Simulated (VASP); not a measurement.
SiC5:

```
CELL_PARAMETERS angstrom
4.70000 0.00000 0.00000
-2.35000 4.07032 0.00000
0.00000 0.00000 3.60000
ATOMIC_POSITIONS crystal
Si 0.00000 0.00000 0.00000
C 0.37000 0.00000 0.00000
C 0.33333 0.66667 0.00000
C 0.66667 0.33333 0.00000
C 0.63000 0.63000 0.00000
C 0.00000 0.37000 0.00000
```

```yaml
Program: VASP 6.6.1
Task: relaxation of cell and atoms
Functional: PBE
Potentials_or_basis: VASP PAW PBE potentials, release 64 (Si, C)
Cutoff: 600 eV
k_mesh: 4 × 4 × 5
Occupations: gaussian, width 0.2 eV
Spin: no spin polarisation
```

At the start: pressure -4.8 GPa; volume 11.48 Å³/atom.

Problem. How do energy, volume and symmetry change on relaxing?

Solution. Over 13 steps the energy falls by 42.5 meV/atom and the volume is 13.12 Å³/atom (+14.3 %); space group P-62m (No. 189, to 0.1 Å) before and after.

Step by step:
| step | energy change (eV) | largest force (eV/Å) | pressure (GPa) | volume (Å³) |
| --- | --- | --- | --- | --- |
| 1 | 0.0000 | 2.0197 | -4.79 | 68.87 |
| 2 | 0.1287 | 2.1840 | 14.42 | 65.47 |
| 3 | -0.1833 | 0.2405 | 2.48 | 67.37 |
| 4 | -0.1834 | 0.1949 | 2.68 | 67.33 |
| 5 | -0.1864 | 0.3322 | -1.65 | 68.84 |
| 6 | -0.1921 | 0.1033 | 0.25 | 68.16 |
| 7 | -0.2019 | 0.1042 | 0.28 | 68.80 |
| 8 | -0.2244 | 0.1038 | 0.41 | 70.71 |
| 9 | -0.2473 | 0.0940 | 0.77 | 74.53 |
| 10 | -0.2456 | 0.0606 | 1.47 | 82.12 |
| 11 | -0.2528 | 0.0799 | 1.13 | 78.02 |
| 12 | -0.2295 | 0.1688 | -3.98 | 81.38 |
| 13 | -0.2548 | 0.0216 | -0.05 | 78.75 |

Final structure:
```cif
data_structure
_symmetry_space_group_name_H-M 'P 1'
_symmetry_Int_Tables_number 1
_cell_length_a 4.6521
_cell_length_b 4.6521
_cell_length_c 4.2017
_cell_angle_alpha 90.000
_cell_angle_beta 90.000
_cell_angle_gamma 120.000
_cell_volume 78.75
loop_
_atom_site_label
_atom_site_type_symbol
_atom_site_fract_x
_atom_site_fract_y
_atom_site_fract_z
_atom_site_occupancy
Si1 Si 0.00000 0.00000 0.00000 1
C1 C 0.37987 0.00000 0.00000 1
C2 C 0.33333 0.66667 0.00000 1
C3 C 0.66667 0.33333 0.00000 1
C4 C 0.62013 0.62013 0.00000 1
C5 C 0.00000 0.37987 0.00000 1
```

Caveat: the k points lie up to 0.39 Å⁻¹ apart in the final cell; a cell axis changed by over 15 % at a fixed basis, so the end point is rough.

Cost: the PBE cell relaxation behind this (6 atoms in its input) took 3.5 min of wall time on one MPI rank of Intel Xeon (Emerald Rapids). Launch command: `mpirun -np 1 vasp_std > vasp.out`. The host was shared, so the time is rough.
